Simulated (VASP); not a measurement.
Write the native input for VASP 6.6.1 that does the following.

| Item | Value |
| --- | --- |
| Task | electric field gradients |
| Functional | PBE |
| Potentials or basis | VASP PAW PBE potentials, release 64 (Eu) |
| Cutoff | 520 eV |
| k mesh | 12 × 12 × 12 |
| Occupations | fermi-dirac, width 0.03 eV |
| Spin | collinear spin, ferromagnetic start |
| Starting moments | [7.0] μB |
| Dipole correction | no |
| Further INCAR settings | ALGO = Normal; EDIFF = 1e-08; NBANDS = 18 |

The structure of Eu lies in POSCAR:

```
Eu
1.0
    0.0000000000      2.7599788724      2.7599788724
    2.7599788724      0.0000000000      2.7599788724
    2.7599788724      2.7599788724      0.0000000000
Eu
1
Direct
    0.0000000000      0.0000000000      0.0000000000
```

This isn't the form of Eu at room conditions, which is bcc.

These files were run (other wordings do the same):

INCAR

```
SYSTEM = Eu
  PREC = Accurate
  ENCUT = 520
  EDIFF = 1E-8
  ISMEAR = -1
  SIGMA = 0.03
  LREAL = .FALSE.
  LASPH = .TRUE.
  NELM = 150
  ALGO = Normal
  ISIF = 2
  LWAVE = .FALSE.
  LCHARG = .FALSE.
  ISPIN = 2
  MAGMOM = 7
  LORBIT = 11
  LMAXMIX = 6
  GGA = PE
  LEFG = .TRUE.
  NBANDS = 18
```

KPOINTS

```
Automatic mesh
0
G
  12 12 12
  0 0 0
```

Potentials or basis: VASP PAW PBE potentials, release 64 (Eu).

Command:

```sh
$ cat potpaw_PBE.64/Eu/POTCAR > POTCAR
$ mpirun -np 1 vasp_std > vasp.out
```

Results of the run:

| Item | Value |
| --- | --- |
| Pressure | -0.5 GPa |
| Net moment | 7.55 μB per cell |
| Site moments | Eu +6.74 μB |
| Largest electric field gradient by atom | under 0.05 V/Å² on every atom |
| Valence electrons inside the program's atomic spheres | Eu 14.74 |

Wall time 110 s on 1 thread of Intel(R) Xeon(R) Platinum 8559C (Emerald Rapids), with other jobs on the host, peak memory 0.26 GiB.
